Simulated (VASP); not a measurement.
# Hf4C (P-3m1) in VASP: a series of runs

Hf4C is run at these levels: PBE; tasks: relaxation of shape and atoms at fixed volume.

Everything below comes from runs of VASP 6.6.1. Logs are shortened: lines on timing, memory, paths and dates and some standing lists are left out, and cuts for length are marked.

**1. The cell of the first run**

Symmetry: P-3m1, No. 164, trigonal system. Conventional cell: a = 3.150 Å, b = 3.150 Å, c = 10.027 Å, α = 90.00°, β = 90.00°, γ = 120.00°. Within 2.9 Å of Hf (site symmetry 3m) lie 3 C at 2.22 Å. Hf (site symmetry 3m) has 12 Hf at 2.99 to 3.15 Å within 3.9 Å. C (site symmetry -3m) has 6 Hf at 2.22 Å within 2.9 Å.

**2. Relaxation of shape and atoms at fixed volume, PBE (17.23 Å³/atom)**

File INCAR:

```
PREC = Accurate
ENCUT = 600
EDIFF = 1E-6
ISMEAR = 0
SIGMA = 0.1
LREAL = F
LASPH = T
NELM = 80
ALGO = Normal
ISIF = 4
LWAVE = F
LCHARG = F
GGA = PE
IBRION = 2
NSW = 50
EDIFFG = -0.01
```

File KPOINTS:

```
regular mesh
0
Gamma
  12 12 4
```

File POSCAR:

```
Hf4C
1.0
    3.1496229324      0.0000000000      0.0000000000
   -1.5748114662      2.7276534718      0.0000000000
    0.0000000000      0.0000000000     10.0268217026
Hf C
4 1
Direct
    0.6666666667      0.3333333333      0.8727628272
    0.3333333333      0.6666666667      0.1272371728
    0.6666666667      0.3333333333      0.3816021310
    0.3333333333      0.6666666667      0.6183978690
    0.0000000000      0.0000000000      0.0000000000
```

Potentials or basis: VASP PAW PBE potentials, release 64 (Hf_pv, C).

Launch:

```
$ cat potpaw_PBE.64/Hf_pv/POTCAR potpaw_PBE.64/C/POTCAR > POTCAR
$ mpirun -np 1 vasp_std > vasp.out
```

OUTCAR:

```text
PREC = Accurate
   ENCUT = 600
   EDIFF = 1E-6
   ISMEAR = 0
   LREAL = F
   LASPH = T
   NELM = 80
   ISIF = 4
   GGA = PE
   IBRION = 2
   NSW = 50
   EDIFFG = -0.01

 ion  position               nearest neighbor table
   1  0.667  0.333  0.873-   5 2.22   5 2.22   5 2.22   4 3.13   4 3.13   4 3.13   2 3.13   2 3.13
                             2 3.13
   2  0.333  0.667  0.127-   5 2.22   5 2.22   5 2.22   3 3.13   3 3.13   3 3.13   1 3.13   1 3.13
                             1 3.13
   3  0.667  0.333  0.382-   4 2.99   4 2.99   4 2.99   2 3.13   2 3.13   2 3.13
   4  0.333  0.667  0.618-   3 2.99   3 2.99   3 2.99   1 3.13   1 3.13   1 3.13
   5  0.000  0.000  0.000-   1 2.22   2 2.22   2 2.22   1 2.22   1 2.22   2 2.22

  LATTYP: Found a hexagonal cell.
 ALAT       =     3.1496229324
 C/A-ratio  =     3.1834990784

  Lattice vectors:

 A1 = (   3.1496229324,   0.0000000000,   0.0000000000)
 A2 = (  -1.5748114662,   2.7276534718,   0.0000000000)
 A3 = (   0.0000000000,   0.0000000000,  10.0268217026)

Analysis of symmetry for initial positions (statically):
=====================================================================
 Subroutine PRICEL returns:
 Original cell was already a primitive cell.

 Routine SETGRP: Setting up the symmetry group for a
 hexagonal supercell.

 Subroutine GETGRP returns: Found 12 space group operations
 (whereof 12 operations were pure point group operations)
 out of a pool of 24 trial point group operations.

The static configuration has the point symmetry D_3d.

Analysis of symmetry for dynamics (positions and initial velocities):
=====================================================================
 Subroutine PRICEL returns:
 Original cell was already a primitive cell.

 Routine SETGRP: Setting up the symmetry group for a
 hexagonal supercell.

 Subroutine GETGRP returns: Found 12 space group operations
 (whereof 12 operations were pure point group operations)
 out of a pool of 24 trial point group operations.

The dynamic configuration has the point symmetry D_3d.

 Subroutine INISYM returns: Found 12 space group operations
 (whereof 12 operations are pure point group operations),
 and found     1 'primitive' translations

----------------------------------------------------------------------------------------

                                     Primitive cell

  volume of cell :      86.1412

  direct lattice vectors                    reciprocal lattice vectors
     3.149622932  0.000000000  0.000000000     0.317498323  0.183307742  0.000000000
    -1.574811466  2.727653472  0.000000000     0.000000000  0.366615485  0.000000000
     0.000000000  0.000000000 10.026821703     0.000000000  0.000000000  0.099732500

  length of vectors
     3.149622932  3.149622932 10.026821703     0.366615485  0.366615485  0.099732500

  position of ions in fractional coordinates (direct lattice)
     0.666666667  0.333333333  0.872762827
     0.333333333  0.666666667  0.127237173
     0.666666667  0.333333333  0.381602131
     0.333333333  0.666666667  0.618397869
     0.000000000  0.000000000  0.000000000

  ion indices of the primitive-cell ions
   primitive index   ion index
                 1           1
                 2           2
                 3           3
                 4           4
                 5           5

----------------------------------------------------------------------------------------

 KPOINTS: regular mesh

Automatic generation of k-mesh.
 Grid dimensions read from file:
 generate k-points for:   12   12    4

 Generating k-lattice:

  Cartesian coordinates                     Fractional coordinates (reciprocal lattice)
     0.026458194  0.015275645  0.000000000     0.083333333  0.000000000  0.000000000
     0.000000000  0.030551290  0.000000000     0.000000000  0.083333333  0.000000000
     0.000000000  0.000000000  0.024933125     0.000000000  0.000000000  0.250000000

  Length of vectors
     0.030551290  0.030551290  0.024933125

  Shift w.r.t. Gamma in fractional coordinates (k-lattice)
     0.000000000  0.000000000  0.000000000

 Subroutine IBZKPT returns following result:
 ===========================================

 Found     69 irreducible k-points:

 Following reciprocal coordinates:
            Coordinates               Weight
  0.000000  0.000000  0.000000      1.000000
  0.083333  0.000000  0.000000      6.000000
  0.166667  0.000000  0.000000      6.000000
  0.250000 -0.000000  0.000000      6.000000
  0.333333  0.000000  0.000000      6.000000
  0.416667  0.000000  0.000000      6.000000
[... 16 lines left out ...]
  0.166667  0.000000  0.250000      6.000000
  0.000000  0.166667  0.250000      6.000000
 [... further k-points ...]
   k-points           NKPTS =     69   k-points in BZ     NKDIM =     69   number of bands    NBANDS=     26
   number of dos      NEDOS =    301   number of ions     NIONS =      5
   total plane-waves  NPLWV =  62720
   dimension x,y,z NGX =    28 NGY =   28 NGZ =   80
   dimension x,y,z NGXF=    56 NGYF=   56 NGZF=  160
   ions per type =               4   1
   NGX,Y,Z   is equivalent  to a cutoff of  14.78, 14.78, 13.26 a.u.
   NGXF,Y,Z  is equivalent  to a cutoff of  29.56, 29.56, 26.53 a.u.
 SYSTEM =  unknown system
   PREC   = accura    normal or accurate (medium, high low for compatibility)
   ISTART =      0    job   : 0-new  1-cont  2-samecut
   ICHARG =      2    charge: 1-file 2-atom 10-const
   ISPIN  =      1    spin polarized calculation?
   LNONCOLLINEAR =      F non collinear calculations
   LSORBIT =      F    spin-orbit coupling
   LASPH  =      T    aspherical Exc in radial PAW
   ENCUT  =  600.0 eV  44.10 Ry    6.64 a.u.   6.29  6.29 20.03*2*pi/ulx,y,z
   NELM   =     80;   NELMIN=  2; NELMDL= -5     # of ELM steps
   EDIFF  = 0.1E-05   stopping-criterion for ELM
   LREAL  =      F    real-space projection
   EDIFFG = -.1E-01   stopping-criterion for IOM
   NSW    =     50    number of steps for IOM
   IBRION =      2    ionic relax: 0-MD 1-quasi-New 2-CG
   NFREE  =      1    steps in history (QN), initial steepest desc. (CG)
   ISIF   =      4    stress and relaxation
   ISYM   =      2    0-nonsym 1-usesym 2-fastsym
   POTIM  = 0.5000    time-step for ionic-motion
   TEBEG  =    0.0;   TEEND  =   0.0 temperature during run
   PSTRESS=    0.0 pullay stress
   NELECT =      44.0000    total number of electrons
   NUPDOWN=      -1.0000    fix difference up-down
   EMIN   =  10.00;   EMAX   =-10.00  energy-range for DOS
   EFERMI =   0.00;   METHOD = LEGACY
   ISMEAR =     0;   SIGMA  =   0.10  broadening in eV -4-tet -1-fermi 0-gaus
   EFERMI_NEDOS =   21; number of points for ismear=-14 and -15
   IALGO  =     38    algorithm
   IMIX   =      4    mixing-type and parameters
     AMIX     =   0.40;   BMIX     =  1.00
     AMIX_MAG =   1.60;   BMIX_MAG =  1.00
  volume/ion in A,a.u.               =      17.23       116.26
  Fermi-wavevector in a.u.,A,eV,Ry     =   1.308646  2.472982 23.300701  1.712553
  Thomas-Fermi vector in A             =   2.439298
   LORBIT       =      0    0 simple, 1 ext, 2 COOP (PROOUT), +10 PAW based schemes
   GGA     = PE    functional components
   LHFCALC =     F    Hartree Fock is set to
   AEXX    =    0.0000 exact exchange contribution
   IVDW    =     0    specifies the selected vdW correction
   LEPSILON=     F    determine dielectric tensor
   LRPA    =     F    only Hartree local field effects (RPA)
 conjugate gradient relaxation of ions
 non-spin polarized calculation
 Gauss-broadening in eV      SIGMA  =   0.10
  energy-cutoff  :      600.00
  volume of cell :       86.14
 maximum number of plane-waves:      2920
 NGX is ok and might be reduce to    28

--------------------------------------- Ionic step        1  -------------------------------------------

 number of electron      44.0000000 magnetization

 Free energy of the ion-electron system (eV)
  ---------------------------------------------------
  ext. energy  EPLUGINS =         0.00000000
  ---------------------------------------------------
  free energy    TOTEN  =       -50.54695329 eV

  energy without entropy =      -50.53221483  energy(sigma->0) =      -50.53958406

------------------------ aborting loop because EDIFF is reached ----------------------------------------

  FORCE on cell =-STRESS in cart. coord.  units (eV):
  Direction    XX          YY          ZZ          XY          YZ          ZX
  --------------------------------------------------------------------------------------
  -------------------------------------------------------------------------------------
  Total        7.4477618      7.4477618      7.5858323      0.0000000      0.0000000     -0.0000000
  in kB      138.5240916    138.5240916    141.0921222      0.0000000      0.0000000     -0.0000000
  external PRESSURE =     139.3801018 kB  Pullay stress =       0.0000000 kB
[... 219 lines left out ...]
  energy  without entropy=      -50.5359047477  energy(sigma->0) =      -50.54328527

--------------------------------------- Ionic step        7  -------------------------------------------

 number of electron      44.0000001 magnetization

 Free energy of the ion-electron system (eV)
  ---------------------------------------------------
  ext. energy  EPLUGINS =         0.00000000
  ---------------------------------------------------
  free energy    TOTEN  =       -50.55067265 eV

  energy without entropy =      -50.53591542  energy(sigma->0) =      -50.54329404

 E-fermi :   5.6324     XC(G=0): -11.8656

 val. band max:        5.6306347200   @ k =   0.2500   0.1667   0.5000
 cond. band min:       5.6578721716   @ k =  -0.1667   0.4167   0.2500
 fundamental gap:      0.0272374516
 Fermi energy:         5.6324191934

 k-point     1 :       0.0000    0.0000    0.0000
  band No.  band energies     occupation
      1     -25.1723      2.00000
      2     -24.5763      2.00000
      3     -24.5661      2.00000
      4     -24.3693      2.00000
      5     -24.3693      2.00000
      6     -24.2603      2.00000
[... 685 lines left out ...]
     25       6.9270      0.00000
     26       7.4691      0.00000

 [... further k-points ...]
[... 5 lines left out ...]
  --------------------------------------------------------------------------------------
  -------------------------------------------------------------------------------------
  Total        7.2190189      7.2190189      7.2169275      0.0000000      0.0000000      0.0000000
  in kB      134.2696046    134.2696046    134.2307051      0.0000000      0.0000000      0.0000000
  external PRESSURE =     134.2566381 kB  Pullay stress =       0.0000000 kB
[... 20 lines left out ...]
  FREE ENERGIE OF THE ION-ELECTRON SYSTEM (eV)
  ---------------------------------------------------
  free  energy   TOTEN  =       -50.5506726519 eV

  energy  without entropy=      -50.5359154211  energy(sigma->0) =      -50.54329404

 reached required accuracy - stopping structural energy minimisation
```

Run time: 4.5 min. Hardware: 1 thread of Intel Xeon 6975P-C (Granite Rapids), shared host; peak memory 0.35 GiB.

What came out:

* Free energy: -50.5507 eV
* Energy gained by relaxing: 0.7 meV/atom
* Ionic steps: 7
* Pressure after relaxing: 13.4 GPa
* Largest force after relaxing: 0.003 eV/Å
* Band gap on the k mesh: zero (bands 22 and 23 overlap by 1.74 eV)

Forces in eV/Å, atoms in the order of the input:
```
Hf   0.000  0.000  0.000
Hf   0.000  0.000  0.000
Hf   0.000  0.000  0.003
Hf   0.000  0.000 -0.003
C    0.000  0.000  0.000
```

Step by step:
| step | energy change (eV) | largest force (eV/Å) | pressure (GPa) | volume (Å³) |
| --- | --- | --- | --- | --- |
| 1 | 0.0000 | 0.2925 | 13.94 | 86.14 |
| 2 | -0.0034 | 0.0422 | 13.37 | 86.14 |
| 3 | -0.0036 | 0.0134 | 13.45 | 86.14 |
| 4 | -0.0037 | 0.0104 | 13.43 | 86.14 |
| 5 | -0.0037 | 0.0104 | 13.43 | 86.14 |
| 6 | -0.0037 | 0.0106 | 13.43 | 86.14 |
| 7 | -0.0037 | 0.0033 | 13.43 | 86.14 |

Final structure:
```
Hf C
1.0
     3.15043    0.00000    0.00000
    -1.57521    2.72835    0.00000
     0.00000    0.00000   10.02170
Hf C
4 1
Direct
  0.66667 0.33333 0.87148
  0.33333 0.66667 0.12852
  0.66667 0.33333 0.38172
  0.33333 0.66667 0.61828
  0.00000 0.00000 0.00000
```

Caveat: spin-orbit coupling is left out, which moves the levels of the heavy elements.

**3. Relaxation of shape and atoms at fixed volume, PBE (17.80 Å³/atom)**

This run uses another cell than the first one, of 17.80 Å³/atom.

File INCAR:

```
PREC = Accurate
ENCUT = 600
EDIFF = 1E-7
ISMEAR = 0
SIGMA = 0.1
LREAL = False
LASPH = True
NELM = 100
ALGO = Normal
ISIF = 4
LWAVE = False
LCHARG = False
GGA = PE
IBRION = 2
NSW = 50
EDIFFG = -0.01
```

File KPOINTS:

```
Automatic mesh
0
Gamma
  12 12 4
```

File POSCAR:

```
Hf4C
1.0
    3.1827252357      0.0000000000      0.0000000000
   -1.5913626178      2.7563209074      0.0000000000
    0.0000000000      0.0000000000     10.1430504623
Hf C
4 1
Direct
    0.6666666667      0.3333333333      0.8742502978
    0.3333333333      0.6666666667      0.1257497022
    0.6666666667      0.3333333333      0.3817296950
    0.3333333333      0.6666666667      0.6182703050
    0.0000000000      0.0000000000      0.0000000000
```

Potentials or basis: VASP PAW PBE potentials, release 64 (Hf_pv, C).

Launch:

```
$ cat potpaw_PBE.64/Hf_pv/POTCAR potpaw_PBE.64/C/POTCAR > POTCAR
$ mpirun -np 1 vasp_std > vasp.out
```

OUTCAR:

```text
PREC = Accurate
   ENCUT = 600
   EDIFF = 1E-7
   ISMEAR = 0
   LREAL = False
   LASPH = True
   NELM = 100
   ISIF = 4
   GGA = PE
   IBRION = 2
   NSW = 50
   EDIFFG = -0.01

 ion  position               nearest neighbor table
   1  0.667  0.333  0.874-   5 2.24   5 2.24   5 2.24   2 3.14   2 3.14   2 3.14   4 3.18   4 3.18
                             4 3.18
   2  0.333  0.667  0.126-   5 2.24   5 2.24   5 2.24   1 3.14   1 3.14   1 3.14   3 3.18   3 3.18
                             3 3.18
   3  0.667  0.333  0.382-   4 3.02   4 3.02   4 3.02   2 3.18   2 3.18   2 3.18
   4  0.333  0.667  0.618-   3 3.02   3 3.02   3 3.02   1 3.18   1 3.18   1 3.18
   5  0.000  0.000  0.000-   1 2.24   2 2.24   2 2.24   1 2.24   1 2.24   2 2.24

  LATTYP: Found a hexagonal cell.
 ALAT       =     3.1827252357
[... 306 lines left out ...]

 number of electron      44.0000003 magnetization

 Free energy of the ion-electron system (eV)
  ---------------------------------------------------
  ext. energy  EPLUGINS =         0.00000000
  ---------------------------------------------------
  free energy    TOTEN  =       -50.74161691 eV

  energy without entropy =      -50.72594282  energy(sigma->0) =      -50.73377987

 E-fermi :   5.4056     XC(G=0): -11.7087

 val. band max:        5.4033226130   @ k =  -0.1667   0.5000   0.2500
 cond. band min:       5.4084267630   @ k =   0.2500   0.1667   0.5000
 fundamental gap:      0.0051041500
 Fermi energy:         5.4055845170

 k-point     1 :       0.0000    0.0000    0.0000
  band No.  band energies     occupation
      1     -25.4335      2.00000
      2     -24.8963      2.00000
      3     -24.8789      2.00000
      4     -24.7182      2.00000
      5     -24.7182      2.00000
      6     -24.6197      2.00000
[... 685 lines left out ...]
     25       6.6611      0.00000
     26       7.2150      0.00000

 [... further k-points ...]
[... 5 lines left out ...]
  --------------------------------------------------------------------------------------
  -------------------------------------------------------------------------------------
  Total        4.5166221      4.5166221      4.5329096      0.0000000      0.0000000      0.0000000
  in kB       81.3255152     81.3255152     81.6187857      0.0000000      0.0000000      0.0000000
  external PRESSURE =      81.4232720 kB  Pullay stress =       0.0000000 kB
[... 20 lines left out ...]
  FREE ENERGIE OF THE ION-ELECTRON SYSTEM (eV)
  ---------------------------------------------------
  free  energy   TOTEN  =       -50.7416169141 eV

  energy  without entropy=      -50.7259428221  energy(sigma->0) =      -50.73377987

 reached required accuracy - stopping structural energy minimisation
```

Run time: 4.6 min. Hardware: 1 thread of Intel Xeon 6975P-C (Granite Rapids), shared host; peak memory 0.36 GiB.

Results:

```yaml
Free_energy: -50.7416 eV
Energy_gained_by_relaxing: 0.7 meV/atom
Ionic_steps: 4
Pressure_after_relaxing: 8.1 GPa
Largest_force_after_relaxing: 0.007 eV/Å
Band_gap_on_the_k_mesh: zero (bands 22 and 23 overlap by 1.72 eV)
```

Forces on the atoms (eV/Å):
```
Hf   0.000  0.000 -0.001
Hf   0.000  0.000  0.001
Hf   0.000  0.000  0.007
Hf   0.000  0.000 -0.007
C    0.000  0.000  0.000
```

The path:
| step | energy change (eV) | largest force (eV/Å) | pressure (GPa) | volume (Å³) |
| --- | --- | --- | --- | --- |
| 1 | 0.0000 | 0.2699 | 8.61 | 88.98 |
| 2 | -0.0032 | 0.0194 | 8.12 | 88.98 |
| 3 | -0.0032 | 0.0074 | 8.16 | 88.98 |
| 4 | -0.0033 | 0.0072 | 8.14 | 88.98 |

Final structure:
```
Hf C
1.0
     3.18367    0.00000    0.00000
    -1.59183    2.75714    0.00000
     0.00000    0.00000   10.13704
Hf C
4 1
Direct
  0.66667 0.33333 0.87300
  0.33333 0.66667 0.12700
  0.66667 0.33333 0.38174
  0.33333 0.66667 0.61826
  0.00000 0.00000 0.00000
```

Levels at points of the mesh, in eV from the Fermi level:
| k point | band 18 | band 19 | band 20 | band 21 | band 22 | band 23 | band 24 | band 25 | band 26 |
| --- | --- | --- | --- | --- | --- | --- | --- | --- | --- |
| (0.00, 0.00, 0.00) | -2.38 | -1.50 | -0.54 | 0.62 | 1.18 | 1.18 | 1.18 | 1.18 | 1.58 |
| (0.50, 0.00, 0.00) | -2.46 | -2.39 | -1.12 | -0.97 | -0.64 | 0.63 | 0.82 | 1.40 | 1.49 |
| (0.00, 0.00, 0.50) | -2.38 | -1.80 | -0.07 | 0.83 | 1.08 | 1.08 | 1.16 | 1.50 | 1.50 |
| (0.50, 0.00, 0.50) | -2.46 | -1.88 | -1.65 | -1.07 | -0.84 | 0.69 | 1.05 | 1.29 | 1.58 |

Caveat: spin-orbit coupling is left out, which moves the levels of the heavy elements.

The gap in the log of VASP goes by the Fermi energy; the results here count the filled bands.